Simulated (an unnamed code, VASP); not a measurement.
**One calculation of Ag2Cl3, two programs**

INCAR

```
SYSTEM = Ag2Cl3
PREC = Accurate
ENCUT = 630
EDIFF = 1E-7
ISMEAR = 0
SIGMA = 0.1
LREAL = .FALSE.
LASPH = .TRUE.
NELM = 120
ALGO = Normal
ISIF = 3
LWAVE = .FALSE.
LCHARG = .FALSE.
GGA = PE
IBRION = 2
NSW = 90
EDIFFG = -0.04
GGA_COMPAT = .FALSE.
NELMIN = 4
```

The input KPOINTS:

```
Automatic mesh
0
G
  6 6 4
  0 0 0
```

The input POSCAR:

```
Ag2Cl3
1.0
    4.3845124857      0.0000000000      0.0000000000
   -2.1922562428      3.7970991958      0.0000000000
    0.0000000000      0.0000000000      6.8215892226
Ag Cl
2 3
Direct
    0.3333333333      0.6666666667      0.2450000000
    0.6666666667      0.3333333333      0.7550000000
    0.0000000000      0.0000000000      0.0000000000
    0.3333333333      0.6666666667      0.6450000000
    0.6666666667      0.3333333333      0.3550000000
```

Input for the unnamed code:

```yaml
crystal:
  lattice:
    - [4.3845124857, 0.0, 0.0]
    - [-2.1922562428, 3.7970991958, 0.0]
    - [0.0, 0.0, 6.8215892226]
  atoms:
    - { symbol: Ag, position: [0.3333333333, 0.6666666667, 0.245] }
    - { symbol: Ag, position: [0.6666666667, 0.3333333333, 0.755] }
    - { symbol: Cl, position: [0.0, 0.0, 0.0] }
    - { symbol: Cl, position: [0.3333333333, 0.6666666667, 0.645] }
    - { symbol: Cl, position: [0.6666666667, 0.3333333333, 0.355] }
basis:
  ecutwfc: 420
kpoints:
  mp_grid: { grid: [6, 6, 4] }
hamiltonian:
  xc: pbe
scf:
  occupations: { method: gaussian, width: 0.1 }
  lower_state_search: "off"
output:
  forces: true
  stress: true
  eigenvalues: true
relax:
  adjacent_minimum: "off"
  f_tol: 0.04
  max_steps: 70
  cell: { stress_tol: 0.4 }
```

Alike in both runs: task relaxation of cell and atoms; functional PBE; k mesh 6 × 6 × 4; occupations gaussian, width 0.1 eV; no spin polarisation.

|  | VASP | unnamed code |
| --- | --- | --- |
| version | VASP 6.6.1 | unnamed code |
| potentials or method | VASP PAW PBE potentials, release 64 (Ag_sv_GW, Cl) | scalar-relativistic, plane waves, PAW |
| plane-wave cutoff (eV) | 630 | 420 |
| valence electrons in the cell | 59 | 59 |

|  | VASP | unnamed code | unnamed code less VASP |
| --- | --- | --- | --- |
| gap on the k mesh at the Fermi level, each at its own relaxed structure (eV) | none | none | - |
| relaxed volume (Å³/atom) | 24.39 | 25.20 | +0.810 |
| relaxed length of the cell vector where the two differ most in proportion (Å) | 8.765 | 9.172 | +0.4065 |

A gap of «none» marks a metal or a gap that the smearing closes.

Time and hardware:

- unnamed code: 81 s of wall time on 1 thread of an Intel Xeon 6975P-C (Granite Rapids), started by `dft run input.yaml --threads 1 --pin off --max-ram 2560MiB --backend cpu --events-out ev --progress --plain --runs-dir out`.

Each time is that of a single run on a host shared with other jobs, which can slow it. The unnamed code's time covers its whole relaxation, of 15 steps. The unnamed code was a development build. These times show the scale of the cost.
